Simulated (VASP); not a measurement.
# Mn (Fd-3m) in VASP: single point with PBEsol

Aim: the single point of Mn with PBEsol.

Program: VASP 6.6.1. These are calculated values, not measurements. Logs are shortened: lines on timing, memory, paths and dates and some standing lists are left out, and cuts for length are marked.

## (1) The cell of the first run

Symmetry: Fd-3m, No. 227, cubic system. Conventional cell: a = 4.875 Å, b = 4.875 Å, c = 4.875 Å, α = 90.00°, β = 90.00°, γ = 90.00°. Within 2.8 Å of Mn (site symmetry -43m) lie 4 Mn at 2.11 Å.

## (2) Single point, PBEsol

File INCAR:

```
SYSTEM = Mn
  ALGO = Normal
  EDIFF = 1E-6
  ENCUT = 500
  GGA = PS
  GGA_COMPAT = .False.
  ISIF = 2
  ISMEAR = -1
  LASPH = .True.
  LCHARG = .False.
  LREAL = .False.
  LWAVE = .False.
  NBANDS = 20
  NELM = 120
  PREC = Accurate
  SIGMA = 0.13605693000000002
```

File KPOINTS:

```
k-points
0
Gamma
  9 9 9
  0 0 0
```

File POSCAR:

```
Mn
1.0
    0.0000000000      2.4377144234      2.4377144234
    2.4377144234      0.0000000000      2.4377144234
    2.4377144234      2.4377144234      0.0000000000
Mn
2
Direct
    0.0000000000      0.0000000000      0.0000000000
    0.2500000000      0.2500000000      0.2500000000
```

Potentials or basis: VASP PAW PBE potentials, release 64 (Mn_pv).

Launch:

```sh
$ cat potpaw_PBE.64/Mn_pv/POTCAR > POTCAR
$ mpirun -np 1 vasp_std > vasp.out
```

OUTCAR:

```text
SYSTEM = Mn
   EDIFF = 1E-6
   ENCUT = 500
   GGA = PS
   ISIF = 2
   ISMEAR = -1
   LASPH = .True.
   LREAL = .False.
   NELM = 120
   PREC = Accurate

 ion  position               nearest neighbor table
   1  0.000  0.000  0.000-   2 2.11   2 2.11   2 2.11   2 2.11
   2  0.250  0.250  0.250-   1 2.11   1 2.11   1 2.11   1 2.11

  LATTYP: Found a face centered cubic cell.
 ALAT       =     4.8754288468

  Lattice vectors:

 A1 = (   0.0000000000,   2.4377144234,   2.4377144234)
 A2 = (   2.4377144234,   0.0000000000,   2.4377144234)
 A3 = (   2.4377144234,   2.4377144234,   0.0000000000)

Analysis of symmetry for initial positions (statically):
=====================================================================
 Subroutine PRICEL returns:
 Original cell was already a primitive cell.

 Routine SETGRP: Setting up the symmetry group for a
 face centered cubic supercell.

 Subroutine GETGRP returns: Found 48 space group operations
 (whereof 24 operations were pure point group operations)
 out of a pool of 48 trial point group operations.

The static configuration has the point symmetry T_d .
 The point group associated with its full space group is O_h .

Analysis of symmetry for dynamics (positions and initial velocities):
=====================================================================
 Subroutine PRICEL returns:
 Original cell was already a primitive cell.

 Routine SETGRP: Setting up the symmetry group for a
 face centered cubic supercell.

 Subroutine GETGRP returns: Found 48 space group operations
 (whereof 24 operations were pure point group operations)
 out of a pool of 48 trial point group operations.

The dynamic configuration has the point symmetry T_d .
 The point group associated with its full space group is O_h .

 Subroutine INISYM returns: Found 48 space group operations
 (whereof 24 operations are pure point group operations),
 and found     1 'primitive' translations

----------------------------------------------------------------------------------------

                                     Primitive cell

  volume of cell :      28.9720

  direct lattice vectors                    reciprocal lattice vectors
     0.000000000  2.437714423  2.437714423    -0.205110162  0.205110162  0.205110162
     2.437714423  0.000000000  2.437714423     0.205110162 -0.205110162  0.205110162
     2.437714423  2.437714423  0.000000000     0.205110162  0.205110162 -0.205110162

  length of vectors
     3.447448799  3.447448799  3.447448799     0.355261222  0.355261222  0.355261222

[... 73 lines left out ...]
   ICHARG =      2    charge: 1-file 2-atom 10-const
   ISPIN  =      1    spin polarized calculation?
   LNONCOLLINEAR =      F non collinear calculations
   LSORBIT =      F    spin-orbit coupling
   LASPH  =      T    aspherical Exc in radial PAW
   ENCUT  =  500.0 eV  36.75 Ry    6.06 a.u.   6.29  6.29  6.29*2*pi/ulx,y,z
   NELM   =    120;   NELMIN=  2; NELMDL= -5     # of ELM steps
   EDIFF  = 0.1E-05   stopping-criterion for ELM
   LREAL  =      F    real-space projection
   EDIFFG = 0.1E-04   stopping-criterion for IOM
   NSW    =      0    number of steps for IOM
   IBRION =     -1    ionic relax: 0-MD 1-quasi-New 2-CG
   NFREE  =      0    steps in history (QN), initial steepest desc. (CG)
   ISIF   =      2    stress and relaxation
   ISYM   =      2    0-nonsym 1-usesym 2-fastsym
   POTIM  = 0.5000    time-step for ionic-motion
   TEBEG  =    0.0;   TEEND  =   0.0 temperature during run
   PSTRESS=    0.0 pullay stress
   NELECT =      26.0000    total number of electrons
   NUPDOWN=      -1.0000    fix difference up-down
   EMIN   =  10.00;   EMAX   =-10.00  energy-range for DOS
   EFERMI =   0.00;   METHOD = LEGACY
   ISMEAR =    -1;   SIGMA  =   0.14  broadening in eV -4-tet -1-fermi 0-gaus
   EFERMI_NEDOS =   21; number of points for ismear=-14 and -15
   IALGO  =     38    algorithm
   IMIX   =      4    mixing-type and parameters
     AMIX     =   0.40;   BMIX     =  1.00
     AMIX_MAG =   1.60;   BMIX_MAG =  1.00
  volume/ion in A,a.u.               =      14.49        97.76
  Fermi-wavevector in a.u.,A,eV,Ry     =   1.579088  2.984044 33.926403  2.493520
  Thomas-Fermi vector in A             =   2.679521
   LORBIT       =      0    0 simple, 1 ext, 2 COOP (PROOUT), +10 PAW based schemes
   GGA     = PS    functional components
   LHFCALC =     F    Hartree Fock is set to
   AEXX    =    0.0000 exact exchange contribution
   IVDW    =     0    specifies the selected vdW correction
   LEPSILON=     F    determine dielectric tensor
   LRPA    =     F    only Hartree local field effects (RPA)
 non-spin polarized calculation
  energy-cutoff  :      500.00
  volume of cell :       28.97
 maximum number of plane-waves:       751
 NGX is ok and might be reduce to    28
   NGX = 13   NGY = 13   NGZ = 13

 number of electron      26.0000010 magnetization

 Free energy of the ion-electron system (eV)
  ---------------------------------------------------
  ext. energy  EPLUGINS =         0.00000000
  ---------------------------------------------------
  free energy    TOTEN  =       -16.51851136 eV

  energy without entropy =      -16.38223603  energy(sigma->0) =      -16.45037369

 E-fermi :   6.4093     XC(G=0): -12.1120

 val. band max:        6.3761798684   @ k =  -0.1111   0.1111   0.0000
 cond. band min:       6.4130870925   @ k =  -0.3333   0.4444   0.2222
 fundamental gap:      0.0369072241
 Fermi energy:         6.4093062129

 k-point     1 :       0.0000    0.0000    0.0000
  band No.  band energies     occupation
      1     -41.4008      2.00000
      2     -41.4008      2.00000
      3     -41.4008      2.00000
      4     -40.5851      2.00000
      5     -40.5851      2.00000
      6     -40.5851      2.00000
[... 541 lines left out ...]
     19      12.5395      0.00000
     20      12.5395      0.00000

 [... further k-points ...]
[... 5 lines left out ...]
  --------------------------------------------------------------------------------------
  -------------------------------------------------------------------------------------
  Total        0.2660663      0.2660663      0.2660663     -0.0000000     -0.0000000     -0.0000000
  in kB       14.7137005     14.7137005     14.7137005     -0.0000000     -0.0000000     -0.0000000
  external PRESSURE =      14.7137005 kB  Pullay stress =       0.0000000 kB

 VOLUME and BASIS-vectors are now :
 -----------------------------------------------------------------------------
  energy-cutoff  :      500.00
  volume of cell :       28.97
      direct lattice vectors                 reciprocal lattice vectors
     0.000000000  2.437714423  2.437714423    -0.205110162  0.205110162  0.205110162
     2.437714423  0.000000000  2.437714423     0.205110162 -0.205110162  0.205110162
     2.437714423  2.437714423  0.000000000     0.205110162  0.205110162 -0.205110162

 POSITION                                       TOTAL-FORCE (eV/Angst)
 -----------------------------------------------------------------------------------
      0.00000      0.00000      0.00000        -0.000000     -0.000000     -0.000000
      1.21886      1.21886      1.21886         0.000000      0.000000      0.000000
 -----------------------------------------------------------------------------------
    total drift:                                0.000000      0.000000      0.000000

  FREE ENERGIE OF THE ION-ELECTRON SYSTEM (eV)
  ---------------------------------------------------
  free  energy   TOTEN  =       -16.5185113572 eV

  energy  without entropy=      -16.3822360257  energy(sigma->0) =      -16.45037369
```

Run time: 19 s. Hardware: 1 thread of AMD EPYC 7R13 (Zen 3), shared host; peak memory 0.13 GiB.

What came out:

```yaml
Free_energy: -16.5185 eV
Pressure: 1.5 GPa
Band_gap_on_the_k_mesh: zero (band 13 reaches 6.85 eV, above the bottom of band 14 at 6.27 eV)
```

Caveat: the PAW data sets were made with another functional, which shifts forces and pressure a little; the run has no spin polarisation.
